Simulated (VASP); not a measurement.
Wanted: the native input for a VASP 6.6.1 run.

| Quantity | Value |
| --- | --- |
| Task | relaxation of cell and atoms |
| Functional | PBE |
| Potentials or basis | VASP PAW PBE potentials, release 64 (Mo_sv, Ru_pv) |
| Cutoff | 600 eV |
| k mesh | 6 × 6 × 2 |
| Occupations | gaussian, width 0.1 eV |
| Spin | no spin polarisation |
| Dipole correction | no |
| Further INCAR settings | ALGO = Normal; EDIFF = 1e-07; IBRION = 2; EDIFFG = -0.04; NSW = 90; ISIF = 3 |

The structure of MoRu2 lies in POSCAR:

```
MoRu2
1.0
    3.1087192700      0.0000000000      0.0000000000
   -1.5543596400      2.6922298600      0.0000000000
    0.0000000000      0.0000000000     10.6892694800
Mo Ru
2 4
Direct
    0.3333333300      0.6666666700      0.8333333300
    0.3333333300      0.6666666700      0.1666666700
    0.3333333300      0.6666666700      0.5000000000
    0.6666666700      0.3333333300      0.0000000000
    0.6666666700      0.3333333300      0.3333333300
    0.6666666700      0.3333333300      0.6666666700
```

The input as run:

INCAR

```
PREC     = Accurate       # precision mode
ENCUT    = 600            # plane-wave cutoff, eV
EDIFF    = 1E-7           # SCF threshold, eV
ISMEAR   = 0              # smearing method
SIGMA    = 0.1            # smearing width, eV
LREAL    = False          # projectors in reciprocal space
LASPH    = True           # aspherical terms in the spheres
NELM     = 80             # most SCF steps
ALGO     = Normal         # electronic algorithm
ISIF     = 3              # what is computed and relaxed
LWAVE    = False          # write WAVECAR
LCHARG   = False          # write CHGCAR
GGA      = PE             # functional
IBRION   = 2              # ionic algorithm
NSW      = 90             # ionic steps
EDIFFG   = -0.04          # ionic threshold
```

KPOINTS

```
Automatic mesh
0
Gamma
  6 6 2
```

Potentials or basis: VASP PAW PBE potentials, release 64 (Mo_sv, Ru_pv).

The run is started by

```bash
$ cat potpaw_PBE.64/Mo_sv/POTCAR potpaw_PBE.64/Ru_pv/POTCAR > POTCAR
$ mpirun -np 1 vasp_std > vasp.out
```

Results of the run:

```json
{
  "Relaxed volume": "14.44 Å³/atom",
  "Relaxed cell": "a = 2.749 Å, b = 2.749 Å, c = 13.244 Å, α = 90.00°, β = 90.00°, γ = 120.00°",
  "Space group after relaxing (to 0.1 Å)": "P-6m2 (No. 187)",
  "Pressure after relaxing": "-0.1 GPa",
  "Largest force after relaxing": "0.014 eV/Å",
  "Band gap on the k mesh": "zero (bands 42 and 43 overlap by 2.41 eV)"
}
```

Caveat: the k points lie up to 0.44 Å⁻¹ apart in the final cell, too coarse for converged energies and pressures of a metal; a cell axis changed by over 15 % at a fixed basis, so the end point is rough.

Wall time 18 min on 1 thread of Intel(R) Xeon(R) 6975P-C (Granite Rapids), on a shared host, peak memory 0.31 GiB.
